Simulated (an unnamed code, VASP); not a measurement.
# GaN: VASP beside the unnamed code

```
Ga N
1.0
     0.00000    2.24895    2.20397
     2.24895    0.00000    2.20397
     2.24895    2.24895    0.00000
Ga N
1 1
Direct
  0.00000 0.00000 0.00000
  0.25000 0.25000 0.25000
```

Change from the starting cell: uniaxial_z strain -2.0%.

Alike in both runs: task single point; functional HSE06; k mesh 6 × 6 × 6; no spin polarisation.

```csv
,VASP,unnamed code
version,VASP 6.6.1,unnamed code
potentials or method,"VASP PAW PBE potentials, release 64 (Ga_d, N)","plane waves, PAW"
plane-wave cutoff (eV),520,420
occupations,"gaussian, width 0.01 eV",fixed
valence electrons in the cell,18,18
```

The unnamed code gave:

| Quantity | Value |
| --- | --- |
| gap on the k mesh at the Fermi level (eV) | 3.09 |
| pressure (GPa) | 4.1 |
| traceless stress, the component that is largest in VASP (GPa) | 1.68 |

**Question.** Estimate VASP's values.

**Answer.** gap on the k mesh at the Fermi level (eV): 3.11; pressure (GPa): 4.0; traceless stress, the component that is largest in VASP (GPa): 1.70.

The unnamed code's warnings: stress exchange threshold loose, stress scf threshold loose.

Run times:

- unnamed code: 24 s of wall time on 1 NVIDIA H100 GPU, with 2 threads of an AMD EPYC 7R13 (Zen 3).

Each time is that of a single run on a host shared with other jobs, which can slow it. A time includes anything else that the run computed. The unnamed code was a development build. These times show the scale of the cost.
